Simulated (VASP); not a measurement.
# AlCr2C (P6_3/mmc) in VASP: single point with PBE

Aim: the single point of AlCr2C with PBE.

Everything below comes from runs of VASP 6.6.1. Logs are shortened: lines on timing, memory, paths and dates and some standing lists are left out, and cuts for length are marked.

**1. The cell of the first run**

The structure is hexagonal, space group P6_3/mmc (No. 194). The conventional cell has a = 2.825 Å, b = 2.825 Å, c = 12.601 Å, α = 90.00°, β = 90.00°, γ = 120.00°. Within 3.6 Å of Al (site symmetry -6m2) lie 6 Cr at 2.64 Å and 6 Al at 2.83 Å and 6 C at 3.55 Å. Within 2.7 Å of Cr (site symmetry 3m) lie 3 C at 1.95 Å and 3 Al at 2.64 Å and 3 Cr at 2.69 Å. C (site symmetry -3m) has 6 Cr at 1.95 Å within 2.6 Å.

**2. Single point, PBE**

File INCAR:

```
PREC     = Accurate       # precision mode
ENCUT    = 600            # plane-wave cutoff, eV
EDIFF    = 1E-6           # SCF threshold, eV
ISMEAR   = 0              # smearing method
SIGMA    = 0.1            # smearing width, eV
LREAL    = False          # projectors in reciprocal space
LASPH    = True           # aspherical terms in the spheres
NELM     = 120            # most SCF steps
ALGO     = Normal         # electronic algorithm
ISIF     = 2              # what is computed and relaxed
LWAVE    = False          # write WAVECAR
LCHARG   = False          # write CHGCAR
GGA      = PE             # functional
NBANDS   = 41             # bands
GGA_COMPAT= False
```

File KPOINTS:

```
regular mesh
0
Gamma
  24 24 6
```

File POSCAR:

```
AlCr2C
1.0
    2.8251010646      0.0000000000      0.0000000000
   -1.4125505323      2.4466092902      0.0000000000
    0.0000000000      0.0000000000     12.6013736800
Al Cr C
2 4 2
Direct
    0.6666666700      0.3333333300      0.2500000000
    0.3333333300      0.6666666700      0.7500000000
    0.3333333300      0.6666666700      0.4149411600
    0.6666666700      0.3333333300      0.9149411600
    0.6666666700      0.3333333300      0.5850588400
    0.3333333300      0.6666666700      0.0850588400
    0.0000000000      0.0000000000      0.5000000000
    0.0000000000      0.0000000000      0.0000000000
```

Potentials or basis: VASP PAW PBE potentials, release 64 (Al, Cr_pv, C).

Launch:

```sh
$ cat potpaw_PBE.64/Al/POTCAR potpaw_PBE.64/Cr_pv/POTCAR potpaw_PBE.64/C/POTCAR > POTCAR
$ mpirun -np 1 vasp_std > vasp.out
```

OUTCAR:

```text
PREC = Accurate
   ENCUT = 600
   EDIFF = 1E-6
   ISMEAR = 0
   LREAL = False
   LASPH = True
   NELM = 120
   ISIF = 2
   GGA = PE

 ion  position               nearest neighbor table
   1  0.667  0.333  0.250-   3 2.64   6 2.64   3 2.64   6 2.64   3 2.64   6 2.64
   2  0.333  0.667  0.750-   4 2.64   5 2.64   4 2.64   5 2.64   4 2.64   5 2.64
   3  0.333  0.667  0.415-   7 1.95   7 1.95   7 1.95   1 2.64   1 2.64   1 2.64   5 2.69   5 2.69
                             5 2.69
   4  0.667  0.333  0.915-   8 1.95   8 1.95   8 1.95   2 2.64   2 2.64   2 2.64   6 2.69   6 2.69
                             6 2.69
   5  0.667  0.333  0.585-   7 1.95   7 1.95   7 1.95   2 2.64   2 2.64   2 2.64   3 2.69   3 2.69
                             3 2.69
   6  0.333  0.667  0.085-   8 1.95   8 1.95   8 1.95   1 2.64   1 2.64   1 2.64   4 2.69   4 2.69
                             4 2.69
   7  0.000  0.000  0.500-   3 1.95   5 1.95   3 1.95   5 1.95   5 1.95   3 1.95
   8  0.000  0.000  0.000-   4 1.95   6 1.95   6 1.95   4 1.95   4 1.95   6 1.95

  LATTYP: Found a hexagonal cell.
 ALAT       =     2.8251010646
 C/A-ratio  =     4.4605036747

  Lattice vectors:

 A1 = (   2.8251010646,   0.0000000000,   0.0000000000)
 A2 = (  -1.4125505323,   2.4466092902,   0.0000000000)
 A3 = (   0.0000000000,   0.0000000000,  12.6013736800)

Analysis of symmetry for initial positions (statically):
=====================================================================
 Subroutine PRICEL returns:
 Original cell was already a primitive cell.

 Routine SETGRP: Setting up the symmetry group for a
 hexagonal supercell.

 Subroutine GETGRP returns: Found 24 space group operations
 (whereof 12 operations were pure point group operations)
 out of a pool of 24 trial point group operations.

The static configuration has the point symmetry D_3d.
 The point group associated with its full space group is D_6h.

Analysis of symmetry for dynamics (positions and initial velocities):
=====================================================================
 Subroutine PRICEL returns:
 Original cell was already a primitive cell.

 Routine SETGRP: Setting up the symmetry group for a
 hexagonal supercell.

 Subroutine GETGRP returns: Found 24 space group operations
 (whereof 12 operations were pure point group operations)
 out of a pool of 24 trial point group operations.

The dynamic configuration has the point symmetry D_3d.
 The point group associated with its full space group is D_6h.

 Subroutine INISYM returns: Found 24 space group operations
 (whereof 12 operations are pure point group operations),
[... 115 lines left out ...]
   ISYM   =      2    0-nonsym 1-usesym 2-fastsym
   POTIM  = 0.5000    time-step for ionic-motion
   TEBEG  =    0.0;   TEEND  =   0.0 temperature during run
   PSTRESS=    0.0 pullay stress
   NELECT =      62.0000    total number of electrons
   NUPDOWN=      -1.0000    fix difference up-down
   EMIN   =  10.00;   EMAX   =-10.00  energy-range for DOS
   EFERMI =   0.00;   METHOD = LEGACY
   ISMEAR =     0;   SIGMA  =   0.10  broadening in eV -4-tet -1-fermi 0-gaus
   EFERMI_NEDOS =   21; number of points for ismear=-14 and -15
   IALGO  =     38    algorithm
   IMIX   =      4    mixing-type and parameters
     AMIX     =   0.40;   BMIX     =  1.00
     AMIX_MAG =   1.60;   BMIX_MAG =  1.00
  volume/ion in A,a.u.               =      10.89        73.47
  Fermi-wavevector in a.u.,A,eV,Ry     =   1.461728  2.762265 29.070870  2.136649
  Thomas-Fermi vector in A             =   2.578025
   LORBIT       =      0    0 simple, 1 ext, 2 COOP (PROOUT), +10 PAW based schemes
   GGA     = PE    functional components
   LHFCALC =     F    Hartree Fock is set to
   AEXX    =    0.0000 exact exchange contribution
   IVDW    =     0    specifies the selected vdW correction
   LEPSILON=     F    determine dielectric tensor
   LRPA    =     F    only Hartree local field effects (RPA)
 non-spin polarized calculation
 Gauss-broadening in eV      SIGMA  =   0.10
  energy-cutoff  :      600.00
  volume of cell :       87.10
 maximum number of plane-waves:      2942
 NGX is ok and might be reduce to    24

 number of electron      61.9999973 magnetization

 Free energy of the ion-electron system (eV)
  ---------------------------------------------------
  ext. energy  EPLUGINS =         0.00000000
  ---------------------------------------------------
  free energy    TOTEN  =       -65.48791659 eV

  energy without entropy =      -65.45907948  energy(sigma->0) =      -65.47349803

 E-fermi :  10.1819     XC(G=0): -12.5564

 val. band max:       10.1808360157   @ k =   0.2500   0.2083   0.1667
 cond. band min:      10.1839814816   @ k =   0.3750   0.0000   0.3333
 fundamental gap:      0.0031454659
 Fermi energy:        10.1819017592

 k-point     1 :       0.0000    0.0000    0.0000
  band No.  band energies     occupation
      1     -33.2294      2.00000
      2     -33.2277      2.00000
      3     -33.0078      2.00000
      4     -33.0078      2.00000
      5     -33.0077      2.00000
      6     -33.0077      2.00000
[... 1045 lines left out ...]
     40      12.4979      0.00000
     41      12.9810      0.00000

 [... further k-points ...]

------------------------ aborting loop because EDIFF is reached ----------------------------------------

  FORCE on cell =-STRESS in cart. coord.  units (eV):
  Direction    XX          YY          ZZ          XY          YZ          ZX
  --------------------------------------------------------------------------------------
  -------------------------------------------------------------------------------------
  Total        1.8642952      1.8642952      2.1949978     -0.0000000      0.0000000      0.0000000
  in kB       34.2932595     34.2932595     40.3764545     -0.0000000      0.0000000      0.0000000
  external PRESSURE =      36.3209912 kB  Pullay stress =       0.0000000 kB

 VOLUME and BASIS-vectors are now :
 -----------------------------------------------------------------------------
  energy-cutoff  :      600.00
  volume of cell :       87.10
      direct lattice vectors                 reciprocal lattice vectors
     2.825101065  0.000000000  0.000000000     0.353969638  0.204364466  0.000000000
    -1.412550532  2.446609290  0.000000000     0.000000000  0.408728931  0.000000000
     0.000000000  0.000000000 12.601373680     0.000000000  0.000000000  0.079356428

 POSITION                                       TOTAL-FORCE (eV/Angst)
 -----------------------------------------------------------------------------------
      1.41255      0.81554      3.15034         0.000000      0.000000     -0.000000
     -0.00000      1.63107      9.45103         0.000000      0.000000     -0.000000
     -0.00000      1.63107      5.22883        -0.000000     -0.000000     -0.015746
      1.41255      0.81554     11.52952        -0.000000      0.000000     -0.015746
      1.41255      0.81554      7.37255         0.000000      0.000000      0.015746
     -0.00000      1.63107      1.07186         0.000000     -0.000000      0.015746
      0.00000      0.00000      6.30069         0.000000      0.000000     -0.000000
      0.00000      0.00000      0.00000         0.000000      0.000000     -0.000000
 -----------------------------------------------------------------------------------
    total drift:                               -0.000008      0.000005     -0.000000

  FREE ENERGIE OF THE ION-ELECTRON SYSTEM (eV)
  ---------------------------------------------------
  free  energy   TOTEN  =       -65.4879165907 eV

  energy  without entropy=      -65.4590794760  energy(sigma->0) =      -65.47349803
```

Run time: 15 min. Hardware: 1 thread of Intel Xeon 8259CL, shared host; peak memory 0.88 GiB.

Results:

```
Free energy            : -65.4879 eV
Pressure               : 3.6 GPa
Largest force          : 0.016 eV/Å
Band gap on the k mesh : zero (bands 31 and 32 overlap by 0.85 eV)
```

Forces on the atoms (eV/Å):
```
Al   0.000  0.000  0.000
Al   0.000  0.000  0.000
Cr   0.000  0.000 -0.016
Cr   0.000  0.000 -0.016
Cr   0.000  0.000  0.016
Cr   0.000  0.000  0.016
C    0.000  0.000  0.000
C    0.000  0.000  0.000
```

Levels at points of the mesh, in eV from the Fermi level:
```csv
k point,band 27,band 28,band 29,band 30,band 31,band 32,band 33,band 34
"(0.00, 0.00, 0.00)",-1.07,-1.07,-1.06,-1.06,-0.23,-0.23,-0.20,-0.20
"(0.50, 0.00, 0.00)",-2.04,-2.00,0.13,0.28,0.40,0.42,0.83,0.85
"(0.00, 0.00, 0.50)",-1.06,-1.06,-1.06,-1.06,-0.22,-0.22,-0.22,-0.22
"(0.50, 0.00, 0.50)",-2.01,-2.01,0.29,0.29,0.34,0.34,0.84,0.84
```

Caveat: the cell stands under pressure; the run has no spin polarisation.
